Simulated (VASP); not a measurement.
# LiBr (Fm-3m) in VASP: notebook

The runs below take LiBr through single point, with PBEsol.

All numbers are computed with VASP 6.6.1; they aren't measurements. Logs are shortened: lines on timing, memory, paths and dates and some standing lists are left out, and cuts for length are marked.

### 1 The cell of the first run

Symmetry: Fm-3m, No. 225, cubic system. The conventional cell has a = 5.427 Å, b = 5.427 Å, c = 5.427 Å, α = 90.00°, β = 90.00°, γ = 90.00°. Br (site symmetry m-3m) has 6 Li at 2.71 Å within 3.6 Å. Li (site symmetry m-3m) has 6 Br at 2.71 Å within 3.6 Å.

### 2 Single point, PBEsol (volume scaled by 0.96)

INCAR reads:

```
SYSTEM = LiBr
PREC = Accurate
ENCUT = 750
EDIFF = 1E-6
ISMEAR = -1
SIGMA = 0.05
LREAL = .False.
LASPH = .True.
NELM = 120
ALGO = Normal
ISIF = 2
LWAVE = .False.
LCHARG = .False.
GGA = PS
NBANDS = 12
GGA_COMPAT = .False.
```

KPOINTS reads:

```
regular mesh
0
Gamma
  8 8 8
  0 0 0
```

POSCAR reads:

```
LiBr
1.0
    0.0000000000      2.7134744969      2.7134744969
    2.7134744969      0.0000000000      2.7134744969
    2.7134744969      2.7134744969      0.0000000000
Br Li
1 1
Direct
    0.5000000000      0.5000000000      0.5000000000
    0.0000000000      0.0000000000      0.0000000000
```

Potentials or basis: VASP PAW PBE potentials, release 64 (Br, Li_sv).

Run with:

```sh
> cat potpaw_PBE.64/Br/POTCAR potpaw_PBE.64/Li_sv/POTCAR > POTCAR
> mpirun -np 1 vasp_std > vasp.out
```

OUTCAR:

```text
SYSTEM = LiBr
   PREC = Accurate
   ENCUT = 750
   EDIFF = 1E-6
   ISMEAR = -1
   LREAL = .False.
   LASPH = .True.
   NELM = 120
   ISIF = 2
   GGA = PS

 ion  position               nearest neighbor table
   1  0.500  0.500  0.500-
   2  0.000  0.000  0.000-

  LATTYP: Found a face centered cubic cell.
 ALAT       =     5.4269489938

  Lattice vectors:

 A1 = (   0.0000000000,   2.7134744969,   2.7134744969)
 A2 = (   2.7134744969,   0.0000000000,   2.7134744969)
 A3 = (   2.7134744969,   2.7134744969,   0.0000000000)

Analysis of symmetry for initial positions (statically):
=====================================================================
 Subroutine PRICEL returns:
 Original cell was already a primitive cell.

 Routine SETGRP: Setting up the symmetry group for a
 face centered cubic supercell.

 Subroutine GETGRP returns: Found 48 space group operations
 (whereof 48 operations were pure point group operations)
 out of a pool of 48 trial point group operations.

The static configuration has the point symmetry O_h .

Analysis of symmetry for dynamics (positions and initial velocities):
=====================================================================
 Subroutine PRICEL returns:
 Original cell was already a primitive cell.

 Routine SETGRP: Setting up the symmetry group for a
 face centered cubic supercell.

 Subroutine GETGRP returns: Found 48 space group operations
 (whereof 48 operations were pure point group operations)
 out of a pool of 48 trial point group operations.

The dynamic configuration has the point symmetry O_h .

 Subroutine INISYM returns: Found 48 space group operations
 (whereof 48 operations are pure point group operations),
 and found     1 'primitive' translations

----------------------------------------------------------------------------------------

                                     Primitive cell

  volume of cell :      39.9583

  direct lattice vectors                    reciprocal lattice vectors
     0.000000000  2.713474497  2.713474497    -0.184265598  0.184265598  0.184265598
     2.713474497  0.000000000  2.713474497     0.184265598 -0.184265598  0.184265598
     2.713474497  2.713474497  0.000000000     0.184265598  0.184265598 -0.184265598

  length of vectors
     3.837432435  3.837432435  3.837432435     0.319157377  0.319157377  0.319157377

  position of ions in fractional coordinates (direct lattice)
     0.500000000  0.500000000  0.500000000
     0.000000000  0.000000000  0.000000000

  ion indices of the primitive-cell ions
   primitive index   ion index
                 1           1
                 2           2

----------------------------------------------------------------------------------------

 KPOINTS: regular mesh

Automatic generation of k-mesh.
 Grid dimensions read from file:
 generate k-points for:    8    8    8

 Generating k-lattice:

  Cartesian coordinates                     Fractional coordinates (reciprocal lattice)
    -0.023033200  0.023033200  0.023033200     0.125000000  0.000000000  0.000000000
     0.023033200 -0.023033200  0.023033200     0.000000000  0.125000000  0.000000000
     0.023033200  0.023033200 -0.023033200     0.000000000  0.000000000  0.125000000

  Length of vectors
     0.039894672  0.039894672  0.039894672

  Shift w.r.t. Gamma in fractional coordinates (k-lattice)
     0.000000000  0.000000000  0.000000000

 Subroutine IBZKPT returns following result:
 ===========================================

 Found     29 irreducible k-points:

 Following reciprocal coordinates:
            Coordinates               Weight
  0.000000  0.000000  0.000000      1.000000
  0.125000  0.000000  0.000000      8.000000
  0.250000  0.000000  0.000000      8.000000
  0.375000  0.000000  0.000000      8.000000
  0.500000  0.000000  0.000000      4.000000
  0.125000  0.125000  0.000000      6.000000
[... 16 lines left out ...]
  0.500000  0.250000  0.125000     48.000000
 -0.375000  0.250000  0.125000     24.000000
 [... further k-points ...]
   k-points           NKPTS =     29   k-points in BZ     NKDIM =     29   number of bands    NBANDS=     12
   number of dos      NEDOS =    301   number of ions     NIONS =      2
   total plane-waves  NPLWV =  46656
   dimension x,y,z NGX =    36 NGY =   36 NGZ =   36
   dimension x,y,z NGXF=    72 NGYF=   72 NGZF=   72
   ions per type =               1   1
   NGX,Y,Z   is equivalent  to a cutoff of  15.60, 15.60, 15.60 a.u.
   NGXF,Y,Z  is equivalent  to a cutoff of  31.19, 31.19, 31.19 a.u.
 SYSTEM =  LiBr
   PREC   = accura    normal or accurate (medium, high low for compatibility)
   ISTART =      0    job   : 0-new  1-cont  2-samecut
   ICHARG =      2    charge: 1-file 2-atom 10-const
   ISPIN  =      1    spin polarized calculation?
   LNONCOLLINEAR =      F non collinear calculations
   LSORBIT =      F    spin-orbit coupling
   LASPH  =      T    aspherical Exc in radial PAW
   ENCUT  =  750.0 eV  55.12 Ry    7.42 a.u.   8.57  8.57  8.57*2*pi/ulx,y,z
   NELM   =    120;   NELMIN=  2; NELMDL= -5     # of ELM steps
   EDIFF  = 0.1E-05   stopping-criterion for ELM
   LREAL  =      F    real-space projection
   EDIFFG = 0.1E-04   stopping-criterion for IOM
   NSW    =      0    number of steps for IOM
   IBRION =     -1    ionic relax: 0-MD 1-quasi-New 2-CG
   NFREE  =      0    steps in history (QN), initial steepest desc. (CG)
   ISIF   =      2    stress and relaxation
   ISYM   =      2    0-nonsym 1-usesym 2-fastsym
   POTIM  = 0.5000    time-step for ionic-motion
   TEBEG  =    0.0;   TEEND  =   0.0 temperature during run
   PSTRESS=    0.0 pullay stress
   NELECT =      10.0000    total number of electrons
   NUPDOWN=      -1.0000    fix difference up-down
   EMIN   =  10.00;   EMAX   =-10.00  energy-range for DOS
   EFERMI =   0.00;   METHOD = LEGACY
   ISMEAR =    -1;   SIGMA  =   0.05  broadening in eV -4-tet -1-fermi 0-gaus
   EFERMI_NEDOS =   21; number of points for ismear=-14 and -15
   IALGO  =     38    algorithm
   IMIX   =      4    mixing-type and parameters
     AMIX     =   0.40;   BMIX     =  1.00
     AMIX_MAG =   1.60;   BMIX_MAG =  1.00
  volume/ion in A,a.u.               =      19.98       134.83
  Fermi-wavevector in a.u.,A,eV,Ry     =   1.031666  1.949566 14.481151  1.064335
  Thomas-Fermi vector in A             =   2.165825
   LORBIT       =      0    0 simple, 1 ext, 2 COOP (PROOUT), +10 PAW based schemes
   GGA     = PS    functional components
   LHFCALC =     F    Hartree Fock is set to
   AEXX    =    0.0000 exact exchange contribution
   IVDW    =     0    specifies the selected vdW correction
   LEPSILON=     F    determine dielectric tensor
   LRPA    =     F    only Hartree local field effects (RPA)
 non-spin polarized calculation
  energy-cutoff  :      750.00
  volume of cell :       39.96
 maximum number of plane-waves:      1892
 NGX is ok and might be reduce to    36
   NGX = 17   NGY = 17   NGZ = 17

 number of electron      10.0000001 magnetization

 Free energy of the ion-electron system (eV)
  ---------------------------------------------------
  ext. energy  EPLUGINS =         0.00000000
  ---------------------------------------------------
  free energy    TOTEN  =        -6.93501254 eV

  energy without entropy =       -6.93501254  energy(sigma->0) =       -6.93501254

 E-fermi :   1.7797     XC(G=0):  -8.7563

 val. band max:        0.5257127033   @ k =   0.0000   0.0000   0.0000
 cond. band min:       5.4724965693   @ k =   0.0000   0.0000   0.0000
 fundamental gap:      4.9467838660
 Fermi energy:         1.7796711745

 k-point     1 :       0.0000    0.0000    0.0000
  band No.  band energies     occupation
      1     -43.0883      2.00000
      2     -13.0765      2.00000
      3       0.5257      2.00000
      4       0.5257      2.00000
      5       0.5257      2.00000
      6       5.4725      0.00000
      7      10.9435      0.00000
      8      10.9435      0.00000
      9      10.9435      0.00000
     10      12.8691      0.00000
     11      12.8691      0.00000
     12      12.8691      0.00000

 k-point     2 :       0.1250    0.0000    0.0000
  band No.  band energies     occupation
      1     -43.0881      2.00000
      2     -13.0062      2.00000
      3      -0.1097      2.00000
      4       0.4791      2.00000
      5       0.4791      2.00000
      6       6.0150      0.00000
      7      10.2031      0.00000
      8      10.8090      0.00000
      9      10.8090      0.00000
     10      11.9399      0.00000
     11      11.9399      0.00000
     12      13.2145      0.00000

 k-point     3 :       0.2500    0.0000    0.0000
  band No.  band energies     occupation
      1     -43.0876      2.00000
      2     -12.8273      2.00000
      3      -1.2837      2.00000
      4       0.3736      2.00000
      5       0.3736      2.00000
      6       6.4476      0.00000
      7       9.6807      0.00000
      8       9.6807      0.00000
      9      10.2983      0.00000
     10      12.8767      0.00000
     11      12.8767      0.00000
     12      13.5841      0.00000
[... 286 lines left out ...]
 k-point    23 :       0.5000    0.2500    0.1250
  band No.  band energies     occupation
      1     -43.0869      2.00000
      2     -12.5173      2.00000
      3      -2.0472      2.00000
      4      -0.8406      2.00000
      5      -0.0385      2.00000
      6       7.6740      0.00000
      7       8.4175      0.00000
      8       9.6303      0.00000
      9      10.6722      0.00000
     10      13.3043      0.00000
     11      16.0593      0.00000
     12      16.4755      0.00000

 k-point    24 :      -0.3750    0.2500    0.1250
  band No.  band energies     occupation
      1     -43.0867      2.00000
      2     -12.4452      2.00000
      3      -2.2843      2.00000
      4      -0.9452      2.00000
      5      -0.1399      2.00000
      6       7.5054      0.00000
      7       8.3796      0.00000
      8       9.7499      0.00000
      9      11.3269      0.00000
     10      14.1375      0.00000
     11      14.6319      0.00000
     12      17.3131      0.00000

 [... further k-points ...]
[... 5 lines left out ...]
  --------------------------------------------------------------------------------------
  -------------------------------------------------------------------------------------
  Total       -0.0675049     -0.0675049     -0.0675049      0.0000000     -0.0000000      0.0000000
  in kB       -2.7066907     -2.7066907     -2.7066907      0.0000000     -0.0000000      0.0000000
  external PRESSURE =      -2.7066907 kB  Pullay stress =       0.0000000 kB

 VOLUME and BASIS-vectors are now :
 -----------------------------------------------------------------------------
  energy-cutoff  :      750.00
  volume of cell :       39.96
      direct lattice vectors                 reciprocal lattice vectors
     0.000000000  2.713474497  2.713474497    -0.184265598  0.184265598  0.184265598
     2.713474497  0.000000000  2.713474497     0.184265598 -0.184265598  0.184265598
     2.713474497  2.713474497  0.000000000     0.184265598  0.184265598 -0.184265598

 POSITION                                       TOTAL-FORCE (eV/Angst)
 -----------------------------------------------------------------------------------
      2.71347      2.71347      2.71347        -0.000000     -0.000000     -0.000000
      0.00000      0.00000      0.00000         0.000000      0.000000      0.000000
 -----------------------------------------------------------------------------------
    total drift:                                0.000000      0.000000      0.000000

  FREE ENERGIE OF THE ION-ELECTRON SYSTEM (eV)
  ---------------------------------------------------
  free  energy   TOTEN  =        -6.9350125374 eV

  energy  without entropy=       -6.9350125374  energy(sigma->0) =       -6.93501254
```

Wall time 9.3 s (1 thread of Intel Xeon Platinum 8559C (Emerald Rapids), shared host); peak memory 0.2 GiB.

What came out:

```
Free energy            : -6.9350 eV
Pressure               : -0.3 GPa
Band gap on the k mesh : 4.95 eV, direct
```

Caveat: the PAW data sets were made with another functional, which shifts forces and pressure a little.

### 3 Single point, PBEsol (volume scaled by 0.98)

INCAR reads:

```
SYSTEM = LiBr
ALGO = Normal ; EDIFF = 1E-6
ENCUT = 750 ; GGA = PS
GGA_COMPAT = .False. ; ISIF = 2
ISMEAR = -1 ; LASPH = .True.
LCHARG = .True. ; LELF = .True.
LREAL = .False. ; LVHAR = .True.
LWAVE = .False. ; NBANDS = 12
NELM = 120 ; PREC = Accurate
SIGMA = 0.05
```

KPOINTS reads:

```
k-points
0
Gamma
  8 8 8
  0 0 0
```

POSCAR reads:

```
LiBr
1.0
    0.0000000000      2.7321887055      2.7321887055
    2.7321887055      0.0000000000      2.7321887055
    2.7321887055      2.7321887055      0.0000000000
Br Li
1 1
Direct
    0.5000000000      0.5000000000      0.5000000000
    0.0000000000      0.0000000000      0.0000000000
```

Potentials or basis: VASP PAW PBE potentials, release 64 (Br, Li_sv).

Run with:

```sh
> cat potpaw_PBE.64/Br/POTCAR potpaw_PBE.64/Li_sv/POTCAR > POTCAR
> mpirun -np 1 vasp_std > vasp.out
```

OUTCAR:

```text
SYSTEM = LiBr
   EDIFF = 1E-6
   ENCUT = 750
   GGA = PS
   ISIF = 2
   ISMEAR = -1
   LASPH = .True.
   LREAL = .False.
   NELM = 120
   PREC = Accurate

 ion  position               nearest neighbor table
   1  0.500  0.500  0.500-
   2  0.000  0.000  0.000-

  LATTYP: Found a face centered cubic cell.
 ALAT       =     5.4643774110

  Lattice vectors:

 A1 = (   0.0000000000,   2.7321887055,   2.7321887055)
 A2 = (   2.7321887055,   0.0000000000,   2.7321887055)
 A3 = (   2.7321887055,   2.7321887055,   0.0000000000)

[... 532 lines left out ...]
      6       7.3243      0.00000
      7       8.2035      0.00000
      8       9.5558      0.00000
      9      11.0513      0.00000
     10      13.9023      0.00000
     11      14.3630      0.00000
     12      17.0371      0.00000

 [... further k-points ...]
[... 5 lines left out ...]
  --------------------------------------------------------------------------------------
  -------------------------------------------------------------------------------------
  Total       -0.2081801     -0.2081801     -0.2081801      0.0000000     -0.0000000      0.0000000
  in kB       -8.1768837     -8.1768837     -8.1768837      0.0000000     -0.0000000      0.0000000
  external PRESSURE =      -8.1768837 kB  Pullay stress =       0.0000000 kB

 VOLUME and BASIS-vectors are now :
 -----------------------------------------------------------------------------
  energy-cutoff  :      750.00
  volume of cell :       40.79
      direct lattice vectors                 reciprocal lattice vectors
     0.000000000  2.732188706  2.732188706    -0.183003465  0.183003465  0.183003465
     2.732188706  0.000000000  2.732188706     0.183003465 -0.183003465  0.183003465
     2.732188706  2.732188706  0.000000000     0.183003465  0.183003465 -0.183003465

 POSITION                                       TOTAL-FORCE (eV/Angst)
 -----------------------------------------------------------------------------------
      2.73219      2.73219      2.73219         0.000000     -0.000000      0.000000
      0.00000      0.00000      0.00000        -0.000000      0.000000     -0.000000
 -----------------------------------------------------------------------------------
    total drift:                                0.000000      0.000000      0.000000

  FREE ENERGIE OF THE ION-ELECTRON SYSTEM (eV)
  ---------------------------------------------------
  free  energy   TOTEN  =        -6.9323233430 eV

  energy  without entropy=       -6.9323233430  energy(sigma->0) =       -6.93232334
```

OSZICAR:

```text
N       E                     dE             d eps       ncg     rms          rms(c)
DAV:   1     0.468599518680E+02    0.46860E+02   -0.47958E+03   696   0.978E+02
DAV:   2    -0.358530653788E+01   -0.50445E+02   -0.47750E+02   872   0.145E+02
DAV:   3    -0.687210564321E+01   -0.32868E+01   -0.32765E+01   912   0.393E+01
DAV:   4    -0.696474497492E+01   -0.92639E-01   -0.92602E-01   992   0.634E+00
DAV:   5    -0.696555724265E+01   -0.81227E-03   -0.81226E-03   900   0.609E-01    0.201E+00
DAV:   6    -0.693352773289E+01    0.32030E-01   -0.51119E-02   888   0.102E+00    0.120E+00
DAV:   7    -0.693134895261E+01    0.21788E-02   -0.29730E-02  1024   0.879E-01    0.388E-01
DAV:   8    -0.693231220840E+01   -0.96326E-03   -0.24490E-03   844   0.325E-01    0.478E-02
DAV:   9    -0.693231066238E+01    0.15460E-05   -0.77360E-05   844   0.642E-02    0.182E-02
DAV:  10    -0.693232275961E+01   -0.12097E-04   -0.17986E-05   844   0.302E-02    0.601E-03
DAV:  11    -0.693232334305E+01   -0.58344E-06   -0.16894E-06   720   0.816E-03
   1 F= -.69323233E+01 E0= -.69323233E+01  d E =-.119989E-10
```

stdout:

```text
POSCAR found type information on POSCAR BrLi
 POSCAR found :  2 types and       2 ions
 scaLAPACK will be used
 -----------------------------------------------------------------------------
|                                                                             |
|                                                                             |
|     You enforced a specific xc type in the INCAR file but a different       |
|     I HOPE YOU KNOW WHAT YOU ARE DOING!                                     |
|                                                                             |
 -----------------------------------------------------------------------------

 LDA part: xc-table for (Slater+PW92), standard interpolation
 POSCAR, INCAR and KPOINTS ok, starting setup
 FFT: planning ... GRIDC
 FFT: planning ... GRID_SOFT
 FFT: planning ... GRID
 WAVECAR not read
 entering main loop
```

Run time: 10 s. Hardware: 1 thread of Intel Xeon Platinum 8559C (Emerald Rapids), shared host; peak memory 0.2 GiB.

What came out:

```
Free energy            : -6.9323 eV
Pressure               : -0.8 GPa
Band gap on the k mesh : 4.85 eV, direct
```

Levels at points of the mesh, in eV from the valence-band top:
```csv
k point,band 2,band 3,band 4,band 5,band 6,band 7,band 8,band 9
"(0.00, 0.00, 0.00)",-13.53,0.00,0.00,0.00,4.85,10.40,10.40,10.40
"(0.50, 0.00, 0.00)",-13.03,-3.01,-0.28,-0.28,5.47,8.03,8.03,11.86
"(0.50, 0.50, 0.00)",-12.82,-3.03,-1.20,-1.20,6.19,6.91,11.65,12.48
```

Caveat: the PAW data sets were made with another functional, which shifts forces and pressure a little.

(Part 1 of 2 ends here.)
